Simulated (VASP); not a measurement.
# Nd2Y2Cl (I4/mmm) in VASP: single point with PBE

Aim: the single point of Nd2Y2Cl with PBE.

All numbers are computed with VASP 6.6.1; they aren't measurements. Logs are shortened: lines on timing, memory, paths and dates and some standing lists are left out, and cuts for length are marked.

## Step 1: The cell of the first run

The structure is tetragonal, space group I4/mmm (No. 139). Conventional cell: a = 5.162 Å, b = 5.162 Å, c = 13.425 Å, α = 90.00°, β = 90.00°, γ = 90.00°. Nd (site symmetry -4m2) has 2 Y at 3.36 Å and 4 Nd at 3.65 Å and 4 Cl at 4.23 Å within 4.4 Å. Within 3.4 Å of Y (site symmetry mmm) lie 2 Cl at 2.58 Å and 2 Nd at 3.36 Å. Cl (site symmetry 4/mmm) has 4 Y at 2.58 Å within 3.4 Å.

The cell was built from a structure type or drawn by symmetry, and may not be a known phase.

## Step 2: Single point, PBE

Input file INCAR:

```
  PREC = Accurate
  ENCUT = 500
  EDIFF = 1E-6
  ISMEAR = 0
  SIGMA = 0.2
  LREAL = False
  LASPH = True
  NELM = 200
  ALGO = Normal
  ISIF = 2
  LWAVE = False
  LCHARG = True
  GGA = PE
  LELF = True
  LVHAR = True
  NBANDS = 34
  GGA_COMPAT = False
  LMAXMIX = 6
```

Input file KPOINTS:

```
regular mesh
0
Gamma
  4 4 4
```

Input file POSCAR:

```
Nd2Y2Cl
1.0
   -2.5810730282      2.5810730282      6.7124971011
    2.5810730282     -2.5810730282      6.7124971011
    2.5810730282      2.5810730282     -6.7124971011
Nd Y Cl
2 2 1
Direct
    0.7500000000      0.2500000000      0.5000000000
    0.2500000000      0.7500000000      0.5000000000
    0.5000000000      0.0000000000      0.5000000000
    0.0000000000      0.5000000000      0.5000000000
    0.0000000000      0.0000000000      0.0000000000
```

Potentials or basis: VASP PAW PBE potentials, release 64 (Nd_3, Y_sv, Cl), 4f in core.

Launch:

```sh
$ cat potpaw_PBE.64/Nd_3/POTCAR potpaw_PBE.64/Y_sv/POTCAR potpaw_PBE.64/Cl/POTCAR > POTCAR
$ mpirun -np 1 vasp_std > vasp.out
```

OUTCAR:

```text
PREC = Accurate
   ENCUT = 500
   EDIFF = 1E-6
   ISMEAR = 0
   LREAL = False
   LASPH = True
   NELM = 200
   ISIF = 2
   GGA = PE

 ion  position               nearest neighbor table
   1  0.750  0.250  0.500-   3 3.36   4 3.36   2 3.65   2 3.65   2 3.65   2 3.65
   2  0.250  0.750  0.500-   3 3.36   4 3.36   1 3.65   1 3.65   1 3.65   1 3.65
   3  0.500  0.000  0.500-   5 2.58   5 2.58   1 3.36   2 3.36   4 3.65   4 3.65   4 3.65   4 3.65

   4  0.000  0.500  0.500-   5 2.58   5 2.58   1 3.36   2 3.36   3 3.65   3 3.65   3 3.65   3 3.65

   5  0.000  0.000  0.000-   3 2.58   4 2.58   4 2.58   3 2.58

  LATTYP: Found a body centered tetragonal cell.
 ALAT       =     5.1621460564
 C/A-ratio  =     2.6006614411

  Lattice vectors:

 A1 = (  -2.5810730282,   2.5810730282,   6.7124971011)
 A2 = (   2.5810730282,  -2.5810730282,   6.7124971011)
 A3 = (   2.5810730282,   2.5810730282,  -6.7124971011)

Analysis of symmetry for initial positions (statically):
=====================================================================
 Subroutine PRICEL returns:
 Original cell was already a primitive cell.

 Routine SETGRP: Setting up the symmetry group for a
 body centered tetragonal supercell.

 Subroutine GETGRP returns: Found 16 space group operations
 (whereof 16 operations were pure point group operations)
 out of a pool of 16 trial point group operations.

The static configuration has the point symmetry D_4h.

Analysis of symmetry for dynamics (positions and initial velocities):
=====================================================================
 Subroutine PRICEL returns:
 Original cell was already a primitive cell.

 Routine SETGRP: Setting up the symmetry group for a
 body centered tetragonal supercell.

 Subroutine GETGRP returns: Found 16 space group operations
 (whereof 16 operations were pure point group operations)
 out of a pool of 16 trial point group operations.

The dynamic configuration has the point symmetry D_4h.

 Subroutine INISYM returns: Found 16 space group operations
 (whereof 16 operations are pure point group operations),
 and found     1 'primitive' translations

----------------------------------------------------------------------------------------

                                     Primitive cell

  volume of cell :     178.8730

  direct lattice vectors                    reciprocal lattice vectors
    -2.581073028  2.581073028  6.712497101     0.000000000  0.193717882  0.074487928
[... 80 lines left out ...]
   EDIFF  = 0.1E-05   stopping-criterion for ELM
   LREAL  =      F    real-space projection
   EDIFFG = 0.1E-04   stopping-criterion for IOM
   NSW    =      0    number of steps for IOM
   IBRION =     -1    ionic relax: 0-MD 1-quasi-New 2-CG
   NFREE  =      0    steps in history (QN), initial steepest desc. (CG)
   ISIF   =      2    stress and relaxation
   ISYM   =      2    0-nonsym 1-usesym 2-fastsym
   POTIM  = 0.5000    time-step for ionic-motion
   TEBEG  =    0.0;   TEEND  =   0.0 temperature during run
   PSTRESS=    0.0 pullay stress
   NELECT =      51.0000    total number of electrons
   NUPDOWN=      -1.0000    fix difference up-down
   EMIN   =  10.00;   EMAX   =-10.00  energy-range for DOS
   EFERMI =   0.00;   METHOD = LEGACY
   ISMEAR =     0;   SIGMA  =   0.20  broadening in eV -4-tet -1-fermi 0-gaus
   EFERMI_NEDOS =   21; number of points for ismear=-14 and -15
   IALGO  =     38    algorithm
   IMIX   =      4    mixing-type and parameters
     AMIX     =   0.40;   BMIX     =  1.00
     AMIX_MAG =   1.60;   BMIX_MAG =  1.00
  volume/ion in A,a.u.               =      35.77       241.42
  Fermi-wavevector in a.u.,A,eV,Ry     =   1.077498  2.036177 15.796404  1.161003
  Thomas-Fermi vector in A             =   2.213412
   LORBIT       =      0    0 simple, 1 ext, 2 COOP (PROOUT), +10 PAW based schemes
   GGA     = PE    functional components
   LHFCALC =     F    Hartree Fock is set to
   AEXX    =    0.0000 exact exchange contribution
   IVDW    =     0    specifies the selected vdW correction
   LEPSILON=     F    determine dielectric tensor
   LRPA    =     F    only Hartree local field effects (RPA)
 non-spin polarized calculation
 Gauss-broadening in eV      SIGMA  =   0.20
  energy-cutoff  :      500.00
  volume of cell :      178.87
 maximum number of plane-waves:      4572
   NGX = 27   NGY = 27   NGZ = 27

 number of electron      51.0000002 magnetization

 Free energy of the ion-electron system (eV)
  ---------------------------------------------------
  ext. energy  EPLUGINS =         0.00000000
  ---------------------------------------------------
  free energy    TOTEN  =       -23.25209135 eV

  energy without entropy =      -23.06610300  energy(sigma->0) =      -23.15909717

 E-fermi :   2.9408     XC(G=0):  -8.9065

 val. band max:        2.9284333754   @ k =   0.2500   0.0000   0.0000
 cond. band min:       2.9464345136   @ k =   0.2500   0.2500   0.2500
 fundamental gap:      0.0180011382
 Fermi energy:         2.9407888412

 k-point     1 :       0.0000    0.0000    0.0000
  band No.  band energies     occupation
      1     -40.2000      2.00000
      2     -40.1600      2.00000
      3     -35.4261      2.00000
      4     -35.3430      2.00000
      5     -20.4754      2.00000
      6     -20.4754      2.00000
[... 470 lines left out ...]
     33       5.3506      0.00000
     34       5.9019      0.00000

------------------------ aborting loop because EDIFF is reached ----------------------------------------

  FORCE on cell =-STRESS in cart. coord.  units (eV):
  Direction    XX          YY          ZZ          XY          YZ          ZX
  --------------------------------------------------------------------------------------
  -------------------------------------------------------------------------------------
  Total       -0.0788636     -0.0788636      0.4585434      0.0000000      0.0000000      0.0000000
  in kB       -0.7063869     -0.7063869      4.1072046      0.0000000      0.0000000      0.0000000
  external PRESSURE =       0.8981436 kB  Pullay stress =       0.0000000 kB

 VOLUME and BASIS-vectors are now :
 -----------------------------------------------------------------------------
  energy-cutoff  :      500.00
  volume of cell :      178.87
      direct lattice vectors                 reciprocal lattice vectors
    -2.581073028  2.581073028  6.712497101     0.000000000  0.193717882  0.074487928
     2.581073028 -2.581073028  6.712497101     0.193717882  0.000000000  0.074487928
     2.581073028  2.581073028 -6.712497101     0.193717882  0.193717882  0.000000000

 POSITION                                       TOTAL-FORCE (eV/Angst)
 -----------------------------------------------------------------------------------
      0.00000      2.58107      3.35625        -0.000000     -0.000000     -0.000000
      2.58107      0.00000      3.35625         0.000000      0.000000      0.000000
      0.00000      2.58107      0.00000         0.000000     -0.000000      0.000000
      2.58107      0.00000      0.00000         0.000000     -0.000000      0.000000
      0.00000      0.00000      0.00000         0.000000     -0.000000      0.000000
 -----------------------------------------------------------------------------------
    total drift:                               -0.000000     -0.000000      0.000000

  FREE ENERGIE OF THE ION-ELECTRON SYSTEM (eV)
  ---------------------------------------------------
  free  energy   TOTEN  =       -23.2520913457 eV

  energy  without entropy=      -23.0661029990  energy(sigma->0) =      -23.15909717
```

stdout:

```text
POSCAR found type information on POSCAR NdY Cl
 POSCAR found :  3 types and       5 ions
 scaLAPACK will be used
 LDA part: xc-table for (Slater+PW92), standard interpolation
 POSCAR, INCAR and KPOINTS ok, starting setup
 FFT: planning ... GRIDC
 FFT: planning ... GRID_SOFT
 FFT: planning ... GRID
 WAVECAR not read
 entering main loop
```

It took 96 s on 1 thread of Intel Xeon 6975P-C (Granite Rapids), shared host; peak memory 0.43 GiB.

Results:

```yaml
Free_energy: -23.2521 eV
Pressure: 0.1 GPa
Band_gap_on_the_k_mesh: zero (an odd number of electrons rules out a gap without spin polarisation)
```

Stress tensor (GPa, compression positive):
```
-0.07  0.00  0.00
 0.00 -0.07  0.00
 0.00  0.00  0.41
```

Caveat: spin-orbit coupling is left out, which moves the levels of the heavy elements; the 4f electrons are frozen in the core, so they carry no moment and show no levels; an odd number of electrons without spin polarisation forces a metal; a magnetic or distorted state may lie lower; the run has no spin polarisation. Spin polarisation is off, so any magnetic state and its effect on volume and gap are missing.
